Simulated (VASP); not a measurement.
Input of a VASP 6.6.1 run:

The input POSCAR:

```
InSb
1.0
    0.1031525913      3.2842802184      3.2842802184
    3.2842802184      0.1031525913      3.2842802184
    3.2842802184      3.2842802184      0.1031525913
In Sb
1 1
Direct
    0.0026055616      0.0026055616      0.0026055616
    0.2473944384      0.2473944384      0.2473944384
```

The input INCAR.step1:

```
PREC = Accurate
ENCUT = 520
ISMEAR = -1
SIGMA = 0.02
LREAL = F
LASPH = T
NELM = 60
NBANDS = 16
GGA = PE
ALGO = Normal
EDIFF = 1E-4
LWAVE = T
LCHARG = F
```

The input INCAR.step2:

```
PREC = Accurate
ENCUT = 520
EDIFF = 1E-7
ISMEAR = -1
SIGMA = 0.02
LREAL = F
LASPH = T
NELM = 60
ALGO = Normal
ISIF = 2
LWAVE = F
LCHARG = T
METAGGA = R2SCAN
LMIXTAU = T
LELF = T
LVHAR = T
NBANDS = 16
ISTART = 1
```

The input KPOINTS:

```
Automatic mesh
0
Gamma
  6 6 6
```

Potentials or basis: VASP PAW PBE potentials, release 64 (In_d, Sb).

The run is started by

```bash
$ cat potpaw_PBE.64/In_d/POTCAR potpaw_PBE.64/Sb/POTCAR > POTCAR
$ cp INCAR.step1 INCAR
$ mpirun -np 1 vasp_std > vasp.out
$ cp INCAR.step2 INCAR
$ mpirun -np 1 vasp_std > vasp.out
```

Q: Estimate the band gap on the k mesh.

A: 0.10 eV, direct.

Q: Estimate the pressure.

A: 2.0 GPa.

Stress tensor (GPa, compression positive):
```
 2.04 -1.02 -1.02
-1.02  2.04 -1.02
-1.02 -1.02  2.04
```

Caveat: the cell differs from its parent crystal (epitaxial 111 strain -3.0%); the PAW data sets were made with another functional, which shifts forces and pressure a little; spin-orbit coupling is left out, which moves the levels of the heavy elements. A k mesh can miss the band edges.

Time and hardware: the r2SCAN single point behind this (2 atoms in its input) took 2.8 min (wall time) on one MPI rank of Intel Xeon Platinum 8259CL (Skylake/Cascade Lake). The host was shared with other jobs.
